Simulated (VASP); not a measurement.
# KF (Fmmm) in VASP: further runs

The runs below take KF through single point, with PBE.

Everything below comes from runs of VASP 6.6.1. Logs are shortened: lines on timing, memory, paths and dates and some standing lists are left out, and cuts for length are marked.

## (1) The cell of the first run

The structure is orthorhombic, space group Fmmm (No. 69). The conventional cell has a = 5.326 Å, b = 5.421 Å, c = 5.828 Å, α = 90.00°, β = 90.00°, γ = 90.00°. K (site symmetry mmm) has 6 F at 2.66 to 2.91 Å within 3.5 Å. F (site symmetry mmm) has 6 K at 2.66 to 2.91 Å within 3.5 Å.

## (2) Single point, PBE (normal strain along x -0.0175, normal strain along z +0.0750)

File INCAR:

```
SYSTEM = KF
ALGO     = Normal         ! electronic algorithm
EDIFF    = 1E-6           ! SCF threshold, eV
ENCUT    = 520            ! plane-wave cutoff, eV
GGA      = PE             ! functional
ISIF     = 2              ! what is computed and relaxed
ISMEAR   = 0              ! smearing method
LASPH    = .True.         ! aspherical terms in the spheres
LCHARG   = .False.        ! write CHGCAR
LREAL    = .False.        ! projectors in reciprocal space
LWAVE    = .False.        ! write WAVECAR
NBANDS   = 15             ! bands
NELM     = 60             ! most SCF steps
PREC     = Accurate       ! precision mode
SIGMA    = 0.05           ! smearing width, eV
```

File KPOINTS:

```
k-points
0
Gamma
  8 8 8
  0 0 0
```

File POSCAR:

```
KF
1.0
    0.0000000000      2.7105354767      2.9138256375
    2.6631011059      0.0000000000      2.9138256375
    2.6631011059      2.7105354767      0.0000000000
K F
1 1
Direct
    0.0000000000      0.0000000000      0.0000000000
    0.5000000000      0.5000000000      0.5000000000
```

Potentials or basis: VASP PAW PBE potentials, release 64 (K_sv, F).

Launch:

```bash
> cat potpaw_PBE.64/K_sv/POTCAR potpaw_PBE.64/F/POTCAR > POTCAR
> mpirun -np 1 vasp_std > vasp.out
```

OUTCAR:

```text
SYSTEM = KF
   EDIFF = 1E-6
   ENCUT = 520
   GGA = PE
   ISIF = 2
   ISMEAR = 0
   LASPH = .True.
   LREAL = .False.
   NELM = 60
   PREC = Accurate

 ion  position               nearest neighbor table
   1  0.000  0.000  0.000-   2 2.66   2 2.66   2 2.71   2 2.71
   2  0.500  0.500  0.500-   1 2.66   1 2.66   1 2.71   1 2.71

  LATTYP: Found a face centered orthorhombic cell.
 ALAT       =     5.3262022118
 B/A-ratio  =     1.0178117048
 C/A-ratio  =     1.0941475827

  Lattice vectors:

 A1 = (   0.0000000000,   2.7105354767,   2.9138256375)
 A2 = (   2.6631011059,   0.0000000000,   2.9138256375)
 A3 = (   2.6631011059,   2.7105354767,   0.0000000000)

Analysis of symmetry for initial positions (statically):
=====================================================================
 Subroutine PRICEL returns:
 Original cell was already a primitive cell.

 Routine SETGRP: Setting up the symmetry group for a
 face centered orthorhombic supercell.

 Subroutine GETGRP returns: Found  8 space group operations
 (whereof  8 operations were pure point group operations)
 out of a pool of  8 trial point group operations.

The static configuration has the point symmetry D_2h.

Analysis of symmetry for dynamics (positions and initial velocities):
=====================================================================
 Subroutine PRICEL returns:
 Original cell was already a primitive cell.

 Routine SETGRP: Setting up the symmetry group for a
 face centered orthorhombic supercell.

 Subroutine GETGRP returns: Found  8 space group operations
 (whereof  8 operations were pure point group operations)
 out of a pool of  8 trial point group operations.

The dynamic configuration has the point symmetry D_2h.

 Subroutine INISYM returns: Found  8 space group operations
 (whereof  8 operations are pure point group operations),
 and found     1 'primitive' translations

----------------------------------------------------------------------------------------

                                     Primitive cell

  volume of cell :      42.0665

  direct lattice vectors                    reciprocal lattice vectors
     0.000000000  2.710535477  2.913825638    -0.187751039  0.184465396  0.171595717
     2.663101106  0.000000000  2.913825638     0.187751039 -0.184465396  0.171595717
     2.663101106  2.710535477  0.000000000     0.187751039  0.184465396 -0.171595717

  length of vectors
     3.979620889  3.947465940  3.799882902     0.314202204  0.314202204  0.314202204

  position of ions in fractional coordinates (direct lattice)
     0.000000000  0.000000000  0.000000000
     0.500000000  0.500000000  0.500000000

  ion indices of the primitive-cell ions
   primitive index   ion index
                 1           1
                 2           2

----------------------------------------------------------------------------------------

 KPOINTS: k-points

Automatic generation of k-mesh.
 Grid dimensions read from file:
 generate k-points for:    8    8    8

 Generating k-lattice:

  Cartesian coordinates                     Fractional coordinates (reciprocal lattice)
    -0.023468880  0.023058174  0.021449465     0.125000000  0.000000000  0.000000000
     0.023468880 -0.023058174  0.021449465     0.000000000  0.125000000 -0.000000000
     0.023468880  0.023058174 -0.021449465     0.000000000 -0.000000000  0.125000000

  Length of vectors
     0.039275276  0.039275276  0.039275276

  Shift w.r.t. Gamma in fractional coordinates (k-lattice)
     0.000000000  0.000000000  0.000000000

 Subroutine IBZKPT returns following result:
 ===========================================

 Found     95 irreducible k-points:

 Following reciprocal coordinates:
            Coordinates               Weight
  0.000000  0.000000  0.000000      1.000000
  0.125000  0.000000  0.000000      8.000000
  0.250000  0.000000  0.000000      8.000000
  0.375000 -0.000000  0.000000      8.000000
  0.500000  0.000000  0.000000      4.000000
  0.125000  0.125000  0.000000      2.000000
[... 16 lines left out ...]
  0.250000  0.000000  0.125000      8.000000
  0.375000 -0.000000  0.125000      8.000000
 [... further k-points ...]
   k-points           NKPTS =     95   k-points in BZ     NKDIM =     95   number of bands    NBANDS=     15
   number of dos      NEDOS =    301   number of ions     NIONS =      2
   total plane-waves  NPLWV =  25200
   dimension x,y,z NGX =    30 NGY =   30 NGZ =   28
   dimension x,y,z NGXF=    60 NGYF=   60 NGZF=   56
   ions per type =               1   1
   NGX,Y,Z   is equivalent  to a cutoff of  12.53, 12.63, 12.25 a.u.
   NGXF,Y,Z  is equivalent  to a cutoff of  25.06, 25.27, 24.50 a.u.
 SYSTEM =  KF
   PREC   = accura    normal or accurate (medium, high low for compatibility)
   ISTART =      0    job   : 0-new  1-cont  2-samecut
   ICHARG =      2    charge: 1-file 2-atom 10-const
   ISPIN  =      1    spin polarized calculation?
   LNONCOLLINEAR =      F non collinear calculations
   LSORBIT =      F    spin-orbit coupling
   LASPH  =      T    aspherical Exc in radial PAW
   ENCUT  =  520.0 eV  38.22 Ry    6.18 a.u.   7.40  7.34  7.07*2*pi/ulx,y,z
   NELM   =     60;   NELMIN=  2; NELMDL= -5     # of ELM steps
   EDIFF  = 0.1E-05   stopping-criterion for ELM
   LREAL  =      F    real-space projection
[... 7 lines left out ...]
   TEBEG  =    0.0;   TEEND  =   0.0 temperature during run
   PSTRESS=    0.0 pullay stress
   NELECT =      16.0000    total number of electrons
   NUPDOWN=      -1.0000    fix difference up-down
   EMIN   =  10.00;   EMAX   =-10.00  energy-range for DOS
   EFERMI =   0.00;   METHOD = LEGACY
   ISMEAR =     0;   SIGMA  =   0.05  broadening in eV -4-tet -1-fermi 0-gaus
   EFERMI_NEDOS =   21; number of points for ismear=-14 and -15
   IALGO  =     38    algorithm
   IMIX   =      4    mixing-type and parameters
     AMIX     =   0.40;   BMIX     =  1.00
     AMIX_MAG =   1.60;   BMIX_MAG =  1.00
  volume/ion in A,a.u.               =      21.03       141.94
  Fermi-wavevector in a.u.,A,eV,Ry     =   1.186140  2.241480 19.142428  1.406929
  Thomas-Fermi vector in A             =   2.322319
   LORBIT       =      0    0 simple, 1 ext, 2 COOP (PROOUT), +10 PAW based schemes
   GGA     = PE    functional components
   LHFCALC =     F    Hartree Fock is set to
   AEXX    =    0.0000 exact exchange contribution
   IVDW    =     0    specifies the selected vdW correction
   LEPSILON=     F    determine dielectric tensor
   LRPA    =     F    only Hartree local field effects (RPA)
 non-spin polarized calculation
 Gauss-broadening in eV      SIGMA  =   0.05
  energy-cutoff  :      520.00
  volume of cell :       42.07
 maximum number of plane-waves:      1146
 NGX is ok and might be reduce to    30

 number of electron      15.9999998 magnetization

 Free energy of the ion-electron system (eV)
  ---------------------------------------------------
  ext. energy  EPLUGINS =         0.00000000
  ---------------------------------------------------
  free energy    TOTEN  =        -8.27349860 eV

  energy without entropy =       -8.27349860  energy(sigma->0) =       -8.27349860

 E-fermi :  -2.7147     XC(G=0):  -7.9623

 val. band max:       -3.0098852462   @ k =   0.0000   0.0000   0.0000
 cond. band min:       2.6146982819   @ k =   0.0000   0.0000   0.0000
 fundamental gap:      5.6245835281
 Fermi energy:        -2.7146539340

 k-point     1 :       0.0000    0.0000    0.0000
  band No.  band energies     occupation
      1     -29.4447      2.00000
      2     -21.6576      2.00000
      3     -12.7912      2.00000
      4     -12.7430      2.00000
      5     -12.7401      2.00000
      6      -3.0872      2.00000
      7      -3.0335      2.00000
      8      -3.0099      2.00000
      9       2.6147      0.00000
     10       7.1045      0.00000
     11       7.4901      0.00000
     12       7.5751      0.00000
     13       8.5904      0.00000
     14       9.2888      0.00000
     15      13.2987      0.00000

 k-point     2 :       0.1250    0.0000    0.0000
  band No.  band energies     occupation
      1     -29.4358      2.00000
      2     -21.6657      2.00000
      3     -12.8117      2.00000
      4     -12.7607      2.00000
      5     -12.7408      2.00000
      6      -3.1719      2.00000
      7      -3.1010      2.00000
      8      -3.0680      2.00000
      9       3.0090      0.00000
     10       7.0875      0.00000
     11       7.4881      0.00000
     12       7.7199      0.00000
     13       8.7196      0.00000
     14       9.4036      0.00000
     15      13.9734      0.00000

 k-point     3 :       0.2500    0.0000    0.0000
  band No.  band energies     occupation
      1     -29.4142      2.00000
      2     -21.6854      2.00000
      3     -12.8776      2.00000
      4     -12.7892      2.00000
      5     -12.7396      2.00000
      6      -3.4280      2.00000
      7      -3.1978      2.00000
      8      -3.1837      2.00000
      9       4.0128      0.00000
     10       6.7651      0.00000
     11       7.8799      0.00000
     12       8.1834      0.00000
     13       9.1616      0.00000
     14       9.7476      0.00000
     15      14.5645      0.00000
[... 343 lines left out ...]
 k-point    23 :       0.2500    0.0000    0.1250
  band No.  band energies     occupation
      1     -29.4144      2.00000
      2     -21.6812      2.00000
      3     -12.8520      2.00000
      4     -12.8105      2.00000
      5     -12.7667      2.00000
      6      -3.4324      2.00000
      7      -3.1642      2.00000
      8      -3.1030      2.00000
      9       3.8835      0.00000
     10       6.5183      0.00000
     11       8.0016      0.00000
     12       8.2749      0.00000
     13       9.1304      0.00000
     14       9.5803      0.00000
     15      15.0122      0.00000

 k-point    24 :       0.3750   -0.0000    0.1250
  band No.  band energies     occupation
      1     -29.3930      2.00000
      2     -21.6967      2.00000
      3     -12.9319      2.00000
      4     -12.8329      2.00000
      5     -12.7793      2.00000
      6      -3.5785      2.00000
      7      -3.2660      2.00000
      8      -3.2174      2.00000
      9       4.9841      0.00000
     10       6.3599      0.00000
     11       8.3685      0.00000
     12       8.6428      0.00000
     13       9.8344      0.00000
     14      10.0874      0.00000
     15      13.3414      0.00000

 [... further k-points ...]

------------------------ aborting loop because EDIFF is reached ----------------------------------------

  FORCE on cell =-STRESS in cart. coord.  units (eV):
  Direction    XX          YY          ZZ          XY          YZ          ZX
  --------------------------------------------------------------------------------------
  -------------------------------------------------------------------------------------
  Total        0.0504082     -0.1656543     -0.6700408     -0.0000000      0.0000000      0.0000000
  in kB        1.9198860     -6.3092400    -25.5196959     -0.0000000      0.0000000      0.0000000
  external PRESSURE =      -9.9696833 kB  Pullay stress =       0.0000000 kB

 VOLUME and BASIS-vectors are now :
 -----------------------------------------------------------------------------
  energy-cutoff  :      520.00
  volume of cell :       42.07
      direct lattice vectors                 reciprocal lattice vectors
     0.000000000  2.710535477  2.913825638    -0.187751039  0.184465396  0.171595717
     2.663101106  0.000000000  2.913825638     0.187751039 -0.184465396  0.171595717
     2.663101106  2.710535477  0.000000000     0.187751039  0.184465396 -0.171595717

 POSITION                                       TOTAL-FORCE (eV/Angst)
 -----------------------------------------------------------------------------------
      0.00000      0.00000      0.00000         0.000000      0.000000      0.000000
      2.66310      2.71054      2.91383        -0.000000     -0.000000     -0.000000
 -----------------------------------------------------------------------------------
    total drift:                                0.000000      0.000000      0.000000

  FREE ENERGIE OF THE ION-ELECTRON SYSTEM (eV)
  ---------------------------------------------------
  free  energy   TOTEN  =        -8.2734985983 eV

  energy  without entropy=       -8.2734985983  energy(sigma->0) =       -8.27349860
```

Run time: 1.9 min. Hardware: 1 thread of Oxide Virtual Turin-like, shared host; peak memory 0.17 GiB.

Results:

* Free energy: -8.2735 eV
* Pressure: -1.0 GPa
* Band gap on the k mesh: 5.62 eV

Caveat: the cell differs from its parent crystal (normal strain along x -0.0175, normal strain along z +0.0750). A k mesh can miss the band edges.

## (3) Single point, PBE (normal strain along x +0.0350, normal strain along z +0.0375)

File INCAR:

```
PREC = Accurate ; ENCUT = 520
EDIFF = 1E-7 ; ISMEAR = 0
SIGMA = 0.05 ; LREAL = False
LASPH = True ; NELM = 100
ALGO = Normal ; ISIF = 2
LWAVE = False ; LCHARG = False
GGA = PE ; NBANDS = 15
```

File KPOINTS:

```
Automatic mesh
0
Gamma
  8 8 8
```

File POSCAR:

```
KF
1.0
    0.0000000000      2.7105354767      2.8121805571
    2.8054042184      0.0000000000      2.8121805571
    2.8054042184      2.7105354767      0.0000000000
K F
1 1
Direct
    0.0000000000      0.0000000000      0.0000000000
    0.5000000000      0.5000000000      0.5000000000
```

Potentials or basis: VASP PAW PBE potentials, release 64 (K_sv, F).

Launch:

```bash
> cat potpaw_PBE.64/K_sv/POTCAR potpaw_PBE.64/F/POTCAR > POTCAR
> mpirun -np 1 vasp_std > vasp.out
```

Wall time 96 s (1 thread of Oxide Virtual Turin-like, shared host); peak memory 0.17 GiB.

The run converged. Its results:

```yaml
Free_energy: -8.2818 eV
Pressure: -1.7 GPa
Band_gap_on_the_k_mesh: 5.58 eV
```

Stress tensor (GPa, compression positive):
```
-2.04  0.00  0.00
 0.00 -0.93  0.00
 0.00  0.00 -2.10
```

Levels at points of the mesh, in eV from the valence-band top:
```tsv
k point	band 5	band 6	band 7	band 8	band 9	band 10	band 11	band 12
(0.00, 0.00, 0.00)	-9.80	-0.03	-0.03	0.00	5.58	10.27	10.28	10.45
(0.50, 0.00, 0.00)	-9.82	-0.70	-0.29	-0.28	8.56	9.76	11.40	11.62
(0.50, 0.50, 0.00)	-9.94	-0.30	-0.10	-0.07	8.11	9.64	10.78	12.99
(0.50, 0.00, 0.50)	-9.98	-0.23	-0.11	-0.11	7.98	9.69	11.12	12.97
(0.00, 0.50, 0.50)	-9.94	-0.29	-0.10	-0.07	8.10	9.65	10.81	12.98
```

Caveat: the cell differs from its parent crystal (normal strain along x +0.0350, normal strain along z +0.0375).
